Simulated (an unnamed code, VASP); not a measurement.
One calculation of PbS2, two programs

POSCAR

```
PbS2
1.0
    6.3850437671      0.0000000000      0.0000000000
    0.0000000000      6.3850437671      0.0000000000
    0.0000000000      0.0000000000      3.9290393488
Pb S
2 4
Direct
    0.0000000000      0.0000000000      0.0000000000
    0.5000000000      0.5000000000      0.5000000000
    0.3067779322      0.3067779322      0.0000000000
    0.1932220678      0.8067779322      0.5000000000
    0.8067779322      0.1932220678      0.5000000000
    0.6932220678      0.6932220678      0.0000000000
```

File INCAR.step1:

```
SYSTEM = PbS2
  PREC = Accurate
  ENCUT = 520
  ISMEAR = -1
  SIGMA = 0.02
  LREAL = .FALSE.
  LASPH = .TRUE.
  NELM = 100
  NBANDS = 35
  GGA = PE
  ALGO = Normal
  EDIFF = 1E-4
  LWAVE = .TRUE.
  LCHARG = .FALSE.
```

INCAR.step2

```
SYSTEM = PbS2
  PREC = Accurate
  ENCUT = 520
  EDIFF = 1E-6
  ISMEAR = -1
  SIGMA = 0.02
  LREAL = .FALSE.
  LASPH = .TRUE.
  NELM = 100
  ALGO = Normal
  ISIF = 2
  LWAVE = .FALSE.
  LCHARG = .FALSE.
  METAGGA = R2SCAN
  LMIXTAU = .TRUE.
  NBANDS = 35
  ISTART = 1
```

The input KPOINTS:

```
Automatic mesh
0
G
  4 4 6
  0 0 0
```

Input for the unnamed code:

```yaml
crystal:
  lattice:
    - [6.3850437671, 0.0, 0.0]
    - [0.0, 6.3850437671, 0.0]
    - [0.0, 0.0, 3.9290393488]
  atoms:
    - { symbol: Pb, position: [0.0, 0.0, 0.0] }
    - { symbol: Pb, position: [0.5, 0.5, 0.5] }
    - { symbol: S, position: [0.3067779322, 0.3067779322, 0.0] }
    - { symbol: S, position: [0.1932220678, 0.8067779322, 0.5] }
    - { symbol: S, position: [0.8067779322, 0.1932220678, 0.5] }
    - { symbol: S, position: [0.6932220678, 0.6932220678, 0.0] }
kpoints:
  mp_grid: { grid: [4, 4, 6] }
  band_path:
    path:
      - [0.0, 0.0, 0.0]
      - [0.0, 0.5, 0.0]
      - [0.5, 0.5, 0.0]
      - [0.0, 0.0, 0.5]
      - [0.0, 0.5, 0.5]
      - [0.5, 0.5, 0.5]
      - [0.0, 0.0, 0.1666666667]
      - [0.2, 0.2, 0.0]
    npoints: 1
hamiltonian:
  xc: r2scan
scf:
  occupations: { method: fermi_dirac, width: 0.02 }
  n_extra_bands: 5
output:
  forces: true
  stress: true
  eigenvalues: true
```

Alike in both runs: task single point; functional r2SCAN; k mesh 4 × 4 × 6; occupations fermi-dirac, width 0.02 eV; no spin polarisation.

|  | VASP | unnamed code |
| --- | --- | --- |
| version | VASP 6.6.1 | unnamed code |
| potentials or method | VASP PAW PBE potentials, release 64 (Pb_d, S) | plane waves, PAW |
| plane-wave cutoff (eV) | 520 | 500 |
| valence electrons in the cell | 52 | 52 |

```csv
,VASP,unnamed code,unnamed code less VASP
pressure (GPa),0.0,0.0,0.00
```

VASP's potentials were made for PBE, not for r2SCAN.

Spin-orbit coupling is off throughout.

Run times:

|  | unnamed code | VASP |
| --- | --- | --- |
| wall time | 9.6 s | not given |
| run on | 2 threads | 1 core |
| processor | Arm Neoverse V2 | Intel Xeon 8259CL |
| launch command | `dft run input.yaml --threads 2 --pin off --max-ram 3686MiB --backend cpu --events-out ev --progress --plain --runs-dir out` | `mpirun -np 1 vasp_std > vasp.out` |

Each run was timed once on a host shared with other jobs, which can slow it. A time includes anything else that the run computed. The unnamed code was a development build. These times show the scale of the cost.
